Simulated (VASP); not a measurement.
# GdCo3 (Pm-3m) in VASP: single point with PBEsol

Aim: the single point of GdCo3 with PBEsol.

Everything below comes from runs of VASP 6.6.1. Logs are shortened: lines on timing, memory, paths and dates and some standing lists are left out, and cuts for length are marked.

## (1) The cell of the first run

It takes space group Pm-3m (No. 221, cubic). The conventional cell has a = 3.973 Å, b = 3.973 Å, c = 3.973 Å, α = 90.00°, β = 90.00°, γ = 90.00°. Gd (site symmetry m-3m) has 12 Co at 2.81 Å within 3.7 Å. Within 3.7 Å of Co (site symmetry 4/mmm) lie 4 Gd at 2.81 Å and 8 Co at 2.81 Å.

## (2) Single point, PBEsol, collinear spin, ferromagnetic start

The input, INCAR:

```
ALGO     = Normal         # electronic algorithm
EDIFF    = 1E-6           # SCF threshold, eV
ENCUT    = 520            # plane-wave cutoff, eV
GGA      = PS             # functional
ISIF     = 2              # what is computed and relaxed
ISMEAR   = 0              # smearing method
ISPIN    = 2              # spin polarisation
LASPH    = T              # aspherical terms in the spheres
LCHARG   = T              # write CHGCAR
LELF     = T              # ELF
LMAXMIX  = 6              # l up to which the mixer works
LORBIT   = 11             # projections on sites
LREAL    = F              # projectors in reciprocal space
LVHAR    = T            
LWAVE    = F              # write WAVECAR
MAGMOM   = 7 1.5 1.5 1.5  # initial moments
NBANDS   = 34             # bands
NELM     = 150            # most SCF steps
PREC     = Accurate       # precision mode
SIGMA    = 0.05           # smearing width, eV
```

The input, KPOINTS:

```
k-points
0
Gamma
  8 8 8
```

The input, POSCAR:

```
GdCo3
1.0
    3.9731535535      0.0000000000      0.0000000000
    0.0000000000      3.9731535535      0.0000000000
    0.0000000000      0.0000000000      3.9731535535
Gd Co
1 3
Direct
    0.0000000000      0.0000000000      0.0000000000
    0.0000000000      0.5000000000      0.5000000000
    0.5000000000      0.5000000000      0.0000000000
    0.5000000000      0.0000000000      0.5000000000
```

Potentials or basis: VASP PAW PBE potentials, release 64 (Gd, Co).

The run is started by

```bash
cat potpaw_PBE.64/Gd/POTCAR potpaw_PBE.64/Co/POTCAR > POTCAR
mpirun -np 1 vasp_std > vasp.out
```

OUTCAR:

```text
EDIFF = 1E-6
   ENCUT = 520
   GGA = PS
   ISIF = 2
   ISMEAR = 0
   ISPIN = 2
   LASPH = T
   LORBIT = 11
   LREAL = F
   NELM = 150
   PREC = Accurate

 ion  position               nearest neighbor table
   1  0.000  0.000  0.000-   2 2.81   3 2.81   4 2.81   2 2.81   4 2.81   2 2.81   3 2.81   2 2.81
                             3 2.81   4 2.81   4 2.81   3 2.81
   2  0.000  0.500  0.500-   1 2.81   3 2.81   4 2.81   1 2.81   3 2.81   1 2.81   4 2.81   1 2.81
                             3 2.81   4 2.81   3 2.81   4 2.81
   3  0.500  0.500  0.000-   1 2.81   2 2.81   4 2.81   2 2.81   4 2.81   1 2.81   4 2.81   4 2.81
                             1 2.81   2 2.81   2 2.81   1 2.81
   4  0.500  0.000  0.500-   1 2.81   2 2.81   3 2.81   1 2.81   3 2.81   2 2.81   3 2.81   3 2.81
                             1 2.81   2 2.81   1 2.81   2 2.81

  LATTYP: Found a simple cubic cell.
 ALAT       =     3.9731535535

  Lattice vectors:

 A1 = (   3.9731535535,   0.0000000000,   0.0000000000)
 A2 = (   0.0000000000,   3.9731535535,   0.0000000000)
 A3 = (   0.0000000000,   0.0000000000,   3.9731535535)

Analysis of symmetry for initial positions (statically):
=====================================================================
 Subroutine PRICEL returns:
 Original cell was already a primitive cell.

 Routine SETGRP: Setting up the symmetry group for a
 simple cubic supercell.

 Subroutine GETGRP returns: Found 48 space group operations
 (whereof 48 operations were pure point group operations)
 out of a pool of 48 trial point group operations.

The static configuration has the point symmetry O_h .

Analysis of symmetry for dynamics (positions and initial velocities):
=====================================================================
 Subroutine PRICEL returns:
 Original cell was already a primitive cell.

 Routine SETGRP: Setting up the symmetry group for a
 simple cubic supercell.

 Subroutine GETGRP returns: Found 48 space group operations
 (whereof 48 operations were pure point group operations)
 out of a pool of 48 trial point group operations.

The dynamic configuration has the point symmetry O_h .

Analysis of structural, dynamic, and magnetic symmetry:
=====================================================================
 Subroutine PRICEL returns:
 Original cell was already a primitive cell.

 Routine SETGRP: Setting up the symmetry group for a
 simple cubic supercell.

 Subroutine GETGRP returns: Found 48 space group operations
 (whereof 48 operations were pure point group operations)
 out of a pool of 48 trial point group operations.

[... 138 lines left out ...]
  volume of cell :       62.72
 maximum number of plane-waves:      1743
 NGX is ok and might be reduce to    30

 number of electron      44.9999970 magnetization       9.3061414

 number of electron      44.9999978 magnetization      10.5054350

 Free energy of the ion-electron system (eV)
  ---------------------------------------------------
  ext. energy  EPLUGINS =         0.00000000
  ---------------------------------------------------
  free energy    TOTEN  =       -33.98974099 eV

  energy without entropy =      -33.98414812  energy(sigma->0) =      -33.98694455

 E-fermi :   6.1465     XC(G=0): -12.2177

 val. band max:        6.1371003531   @ k =   0.3750   0.3750   0.0000
 cond. band min:       6.1498173512   @ k =   0.2500   0.2500   0.2500
 fundamental gap:      0.0127169982
 Fermi energy:         6.1465015305

 spin component 1

 k-point     1 :       0.0000    0.0000    0.0000
  band No.  band energies     occupation
      1     -37.3929      1.00000
      2     -14.8626      1.00000
      3     -14.8626      1.00000
      4     -14.8626      1.00000
      5      -0.5342      1.00000
      6       2.3530      1.00000
[... 877 lines left out ...]
     33      11.5661      0.00000
     34      11.6893      0.00000

 [... further k-points ...]

 spin component 2

 k-point     1 :       0.0000    0.0000    0.0000
  band No.  band energies     occupation
      1     -34.3931      1.00000
      2     -12.8086      1.00000
      3     -12.8086      1.00000
      4     -12.8086      1.00000
      5      -0.3413      1.00000
      6       3.1102      1.00000
[... 877 lines left out ...]
     33      12.3687      0.00000
     34      12.3983      0.00000

 [... further k-points ...]

------------------------ aborting loop because EDIFF is reached ----------------------------------------

  FORCE on cell =-STRESS in cart. coord.  units (eV):
  Direction    XX          YY          ZZ          XY          YZ          ZX
  --------------------------------------------------------------------------------------
  -------------------------------------------------------------------------------------
  Total       -5.3146986     -5.3146986     -5.3146986     -0.0000000      0.0000000     -0.0000000
  in kB     -135.7635455   -135.7635455   -135.7635455     -0.0000000      0.0000000     -0.0000000
  external PRESSURE =    -135.7635455 kB  Pullay stress =       0.0000000 kB

 VOLUME and BASIS-vectors are now :
 -----------------------------------------------------------------------------
  energy-cutoff  :      520.00
  volume of cell :       62.72
      direct lattice vectors                 reciprocal lattice vectors
     3.973153553  0.000000000  0.000000000     0.251689240  0.000000000  0.000000000
     0.000000000  3.973153553  0.000000000     0.000000000  0.251689240  0.000000000
     0.000000000  0.000000000  3.973153553     0.000000000  0.000000000  0.251689240

 POSITION                                       TOTAL-FORCE (eV/Angst)
 -----------------------------------------------------------------------------------
      0.00000      0.00000      0.00000         0.000000      0.000000      0.000000
      0.00000      1.98658      1.98658         0.000000      0.000000      0.000000
      1.98658      1.98658      0.00000         0.000000      0.000000      0.000000
      1.98658      0.00000      1.98658         0.000000      0.000000      0.000000
 -----------------------------------------------------------------------------------
    total drift:                                0.000000      0.000000     -0.000000

  FREE ENERGIE OF THE ION-ELECTRON SYSTEM (eV)
  ---------------------------------------------------
  free  energy   TOTEN  =       -33.9897409869 eV

  energy  without entropy=      -33.9841481151  energy(sigma->0) =      -33.98694455

 total charge

# of ion       s       p       d       f       tot
--------------------------------------------------
    1        2.071   5.580   0.660   7.042  15.353
    2        0.437   0.300   7.282   0.000   8.018
    3        0.437   0.300   7.282   0.000   8.018
    4        0.437   0.300   7.282   0.000   8.018
--------------------------------------------------
tot          3.381   6.479  22.505   7.042  39.406

 magnetization (x)

# of ion       s       p       d       f       tot
--------------------------------------------------
    1        0.002  -0.075  -0.030   6.741   6.638
    2       -0.011  -0.006   1.296   0.000   1.279
    3       -0.011  -0.006   1.296   0.000   1.279
    4       -0.011  -0.006   1.296   0.000   1.279
--------------------------------------------------
tot         -0.030  -0.093   3.856   6.741  10.474
```

OSZICAR:

```text
N       E                     dE             d eps       ncg     rms          rms(c)
DAV:   1     0.282990031231E+03    0.28299E+03   -0.17270E+04  6330   0.624E+03
DAV:   2     0.204465949707E+02   -0.26254E+03   -0.23624E+03  5922   0.488E+02
[... 36 lines left out ...]
DAV:  39    -0.339897289787E+02    0.79437E-05   -0.12664E-05  6878   0.850E-02    0.316E-01
DAV:  40    -0.339897303118E+02   -0.13331E-05   -0.76345E-05  6326   0.543E-01    0.232E-01
DAV:  41    -0.339897325483E+02   -0.22365E-05   -0.19576E-05  8018   0.890E-02    0.163E-01
DAV:  42    -0.339897362458E+02   -0.36975E-05   -0.20152E-06  4392   0.661E-02    0.139E-01
DAV:  43    -0.339897401694E+02   -0.39237E-05   -0.25271E-06  4136   0.105E-01    0.941E-02
DAV:  44    -0.339897409869E+02   -0.81748E-06   -0.27633E-06  4344   0.138E-02
   1 F= -.33989741E+02 E0= -.33986945E+02  d E =-.559287E-02  mag=    10.5055
```

stdout:

```text
POSCAR found type information on POSCAR GdCo
 POSCAR found :  2 types and       4 ions
 scaLAPACK will be used
 -----------------------------------------------------------------------------
|                                                                             |
|                                                                             |
|     You enforced a specific xc type in the INCAR file but a different       |
|     I HOPE YOU KNOW WHAT YOU ARE DOING!                                     |
|                                                                             |
 -----------------------------------------------------------------------------

 LDA part: xc-table for (Slater+PW92), standard interpolation
 POSCAR, INCAR and KPOINTS ok, starting setup
 FFT: planning ... GRIDC
 FFT: planning ... GRID_SOFT
 FFT: planning ... GRID
 WAVECAR not read
 entering main loop
```

Run time: 10 min. Hardware: 1 thread of Intel Xeon Platinum 8259CL at 2.50GHz (Skylake/Cascade Lake), shared host; peak memory 0.28 GiB.

Results:

| Item | Value |
| --- | --- |
| Free energy | -33.9897 eV |
| Pressure | -13.6 GPa |
| Net moment | 10.51 μB per cell |
| Site moments | Gd +6.64; Co +1.28 μB |
| Valence electrons inside the program's atomic spheres | Gd 15.35; Co 8.02 |

Levels at points of the mesh, in eV from the Fermi level:
Spin up:
| k point | band 24 | band 25 | band 26 | band 27 | band 28 | band 29 | band 30 | band 31 | band 32 | band 33 |
| --- | --- | --- | --- | --- | --- | --- | --- | --- | --- | --- |
| (0.00, 0.00, 0.00) | -0.68 | -0.46 | -0.46 | -0.46 | 2.44 | 2.44 | 3.19 | 3.19 | 3.19 | 5.72 |
| (0.50, 0.00, 0.00) | -1.22 | -0.99 | -0.95 | -0.95 | -0.46 | 1.70 | 1.70 | 2.04 | 5.02 | 5.55 |
| (0.50, 0.50, 0.00) | -1.46 | -1.46 | -1.09 | -1.07 | -0.76 | 1.05 | 1.05 | 2.64 | 2.64 | 5.21 |
| (0.50, 0.50, 0.50) | -0.61 | -0.61 | -0.61 | -0.12 | 1.39 | 1.39 | 1.39 | 1.93 | 1.93 | 1.93 |
Spin down:
```
           k point  band 13  band 14  band 15  band 16  band 17  band 18  band 19  band 20  band 21  band 22
(0.00, 0.00, 0.00)    -0.46    -0.46     0.47     0.47     0.88     0.88     0.88     0.88     1.79     1.79
(0.50, 0.00, 0.00)    -0.92    -0.92    -0.24    -0.12    -0.12    -0.08    -0.02     0.56     0.88     2.13
(0.50, 0.50, 0.00)    -0.84    -0.66    -0.65    -0.52    -0.18    -0.08    -0.08    -0.07     0.18     1.88
(0.50, 0.50, 0.50)    -0.33    -0.33    -0.33    -0.29    -0.29     0.80     0.80     0.80     1.74     1.74
```

Caveat: the cell stands under tension; the PAW data sets were made with another functional, which shifts forces and pressure a little; spin-orbit coupling is left out, which moves the levels of the heavy elements; semilocal functionals describe open f shells poorly, which spoils levels, moments and volumes. The state reached can hang on the start; a lower one may exist.
